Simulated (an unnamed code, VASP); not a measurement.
**One calculation of Te2Mo, two programs**

Contents of POSCAR:

```
Te2Mo
1.0
    3.3929934587      0.1830866187     -0.0651081690
   -1.5379390664      2.8860932330     -0.0949809528
   -0.3204732326     -0.7248617125     15.7322148073
Te Mo
2 1
Direct
    0.3473338759      0.6770562218      0.9008341123
    0.3332908305      0.6642380908      0.1009959863
   -0.0139580398     -0.0079609793     -0.0018300986
```

File INCAR.step1:

```
SYSTEM = Te2Mo
  PREC = Accurate
  ENCUT = 520
  ISMEAR = 0
  SIGMA = 0.05
  LREAL = .FALSE.
  LASPH = .TRUE.
  NELM = 60
  NBANDS = 20
  GGA = PE
  ALGO = Normal
  EDIFF = 1E-4
  LWAVE = .TRUE.
  LCHARG = .FALSE.
```

Contents of INCAR.step2:

```
SYSTEM = Te2Mo
  PREC = Accurate
  ENCUT = 520
  EDIFF = 1E-6
  ISMEAR = 0
  SIGMA = 0.05
  LREAL = .FALSE.
  LASPH = .TRUE.
  NELM = 60
  ALGO = Normal
  ISIF = 2
  LWAVE = .FALSE.
  LCHARG = .TRUE.
  METAGGA = R2SCAN
  LMIXTAU = .TRUE.
  LELF = .TRUE.
  LVHAR = .TRUE.
  NBANDS = 20
  ISTART = 1
```

File KPOINTS:

```
regular mesh
0
G
  12 12 2
  0 0 0
```

Input for the unnamed code:

```yaml
crystal:
  lattice:
    - [3.3929934587, 0.1830866187, -0.065108169]
    - [-1.5379390664, 2.886093233, -0.0949809528]
    - [-0.3204732326, -0.7248617125, 15.7322148073]
  atoms:
    - { symbol: Te, position: [0.3473338759, 0.6770562218, 0.9008341123] }
    - { symbol: Te, position: [0.3332908305, 0.6642380908, 0.1009959863] }
    - { symbol: Mo, position: [-0.0139580398, -0.0079609793, -0.0018300986] }
basis:
  ecutwfc: 500
kpoints:
  mp_grid: { grid: [12, 12, 2] }
hamiltonian:
  xc: r2scan
scf:
  occupations: { method: gaussian, width: 0.05 }
output:
  forces: true
  stress: true
  eigenvalues: true
```

Change from the starting cell: all atoms moved at random (sigma 0.03 Å a component), cell strained at random (sigma 0.05).

Alike in both runs: task single point; functional r2SCAN; k mesh 12 × 12 × 2; occupations gaussian, width 0.05 eV; no spin polarisation.

|  | VASP | unnamed code |
| --- | --- | --- |
| version | VASP 6.6.1 | unnamed code |
| potentials or method | VASP PAW PBE potentials, release 64 (Te, Mo_sv) | scalar-relativistic, plane waves, PAW |
| plane-wave cutoff (eV) | 520 | 500 |
| valence electrons in the cell | 26 | 46 |

|  | VASP | unnamed code | unnamed code less VASP |
| --- | --- | --- | --- |
| gap on the k mesh at the Fermi level (eV) | 0.79 | 0.82 | +0.031 |
| least direct gap on the mesh (eV) | 1.01 | 1.02 | +0.007 |
| rms of the force components (eV/Å) | 3.210 | 3.192 | -0.0178 |

VASP's potentials were made for PBE, not for r2SCAN. Atom by atom the forces differ by 0.025 eV/Å (rms over components). VASP's potentials hold 26 valence electrons a cell and the unnamed code's 46, so a difference there can come from the potentials and not from the codes.

Neither program's run includes spin-orbit coupling.

Run times:

|  | unnamed code | VASP |
| --- | --- | --- |
| wall time | 24 s | not given |
| run on | 2 threads | 1 core |
| processor | Intel Xeon 6975P-C (Granite Rapids) | Intel Xeon Platinum 8375C (Ice Lake) |
| launch command | `dft run input.yaml --threads 2 --pin off --max-ram 5120MiB --backend cpu --events-out ev --progress --plain --runs-dir out` | `mpirun -np 1 vasp_std > vasp.out` |

Each time is that of a single run on a host shared with other jobs, which can slow it. A run may also have computed things that aren't shown. The unnamed code was a development build. These times show the scale of the cost.
